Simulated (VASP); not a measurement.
A run of VASP 6.6.1 is set up as follows.

Contents of POSCAR:

```
SrCl2
1.0
    4.4315527210      0.0000000000      0.0000000000
   -2.2157763605      3.8378372346      0.0000000000
    0.0000000000      0.0000000000     30.6433977160
Sr Cl
1 2
Direct
    0.0000000000      0.0000000000      0.2937011125
    0.3333333333      0.6666666667      0.3391457155
    0.6666666667      0.3333333333      0.2482565095
```

Contents of INCAR.step1:

```
ALGO = Normal
DIPOL = 0.5 0.5 0.294
EDIFF = 1E-4
ENCUT = 520
GGA = PE
IDIPOL = 3
ISMEAR = 0
LASPH = T
LCHARG = F
LDIPOL = T
LREAL = F
LWAVE = T
NBANDS = 19
NELM = 100
PREC = Accurate
SIGMA = 0.01
```

Contents of INCAR.step2:

```
ALGO = Normal
DIPOL = 0.5 0.5 0.294
EDIFF = 1E-6
ENCUT = 520
IDIPOL = 3
ISIF = 2
ISMEAR = 0
ISTART = 1
LASPH = T
LCHARG = F
LDIPOL = T
LMIXTAU = T
LREAL = F
LWAVE = F
METAGGA = R2SCAN
NBANDS = 19
NELM = 100
PREC = Accurate
SIGMA = 0.01
```

Contents of KPOINTS:

```
k-points
0
Gamma
  6 6 1
```

Potentials or basis: VASP PAW PBE potentials, release 64 (Sr_sv, Cl).

Run with:

```console
$ cat potpaw_PBE.64/Sr_sv/POTCAR potpaw_PBE.64/Cl/POTCAR > POTCAR
$ cp INCAR.step1 INCAR
$ mpirun -np 1 vasp_std > vasp.out
$ cp INCAR.step2 INCAR
$ mpirun -np 1 vasp_std > vasp.out
```

Question: Predict the largest force.

Answer: 0.015 eV/Å.

Question: Predict the band gap on the k mesh.

Answer: 6.62 eV (least direct gap 6.70 eV).

Forces on the atoms (eV/Å):
```
Sr   0.000  0.000  0.000
Cl   0.000  0.000  0.015
Cl   0.000  0.000 -0.015
```

Caveat: the PAW data sets were made with another functional, which shifts forces and pressure a little.

Run time: the r2SCAN single point behind this (3 atoms in its input) needed 17 min (wall time) on one MPI rank of Intel Xeon 8259CL. The host was shared, so the time is rough.
